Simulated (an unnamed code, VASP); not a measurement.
NiGe6Pd in VASP and in the unnamed code

```
CELL_PARAMETERS angstrom
7.88825 0.00000 0.00000
-3.94413 6.83143 0.00000
0.00000 0.00000 2.81000
ATOMIC_POSITIONS crystal
Ni 0.66667 0.33333 0.50000
Ge 0.81391 0.18609 0.00000
Ge 0.81391 0.62783 0.00000
Ge 0.37217 0.18609 0.00000
Ge 0.17260 0.82740 0.50000
Ge 0.17260 0.34519 0.50000
Ge 0.65481 0.82740 0.50000
Pd 0.33333 0.66667 0.00000
```

Change from the starting cell: species swapped into the TaCo6Mo type (P-6m2, No. 187).

Alike in both runs: functional PBE; k mesh 6 × 6 × 6; occupations gaussian, width 0.1 eV; no spin polarisation.

The unnamed code relaxed the structure, and its values are those at the end. VASP's run is a single point on that final structure, the one shown.

|  | VASP | unnamed code |
| --- | --- | --- |
| version | VASP 6.6.1 | unnamed code |
| potentials or method | VASP PAW PBE potentials, release 64 (Ni, Ge_d, Pd) | scalar-relativistic, plane waves, PAW |
| plane-wave cutoff (eV) | 600 | 420 |
| valence electrons in the cell | 104 | 120 |

The unnamed code gave:

| Item | Value |
| --- | --- |
| gap on the k mesh at the Fermi level (eV) | none |
| pressure (GPa) | 0.0 |
| rms of the force components (eV/Å) | 0.000 |

Problem. What did VASP give for the same quantities?

Solution. gap on the k mesh at the Fermi level (eV): none; pressure (GPa): 0.1; rms of the force components (eV/Å): 0.004.

A gap of «none» marks a metal or a gap that the smearing closes. VASP's potentials hold 104 valence electrons a cell and the unnamed code's 120, so a difference there can come from the potentials and not from the codes.

The k mesh is coarse, so the values compare programs but aren't converged.

Time and hardware:

|  | VASP | unnamed code |
| --- | --- | --- |
| wall time | not given | 20 min |
| run on | 1 core | 1 thread |
| processor | virtual AMD Turin | Intel Xeon at 2.7 GHz |
| launch command | `mpirun -np 1 vasp_std > vasp.out` | `dft run input.yaml --threads 1 --pin off --max-ram 2560MiB --backend cpu --events-out ev --progress --plain --runs-dir out` |

Each time is that of a single run on a host shared with other jobs, which can slow it. The unnamed code's time covers its whole relaxation, of 30 steps. The unnamed code was a development build.
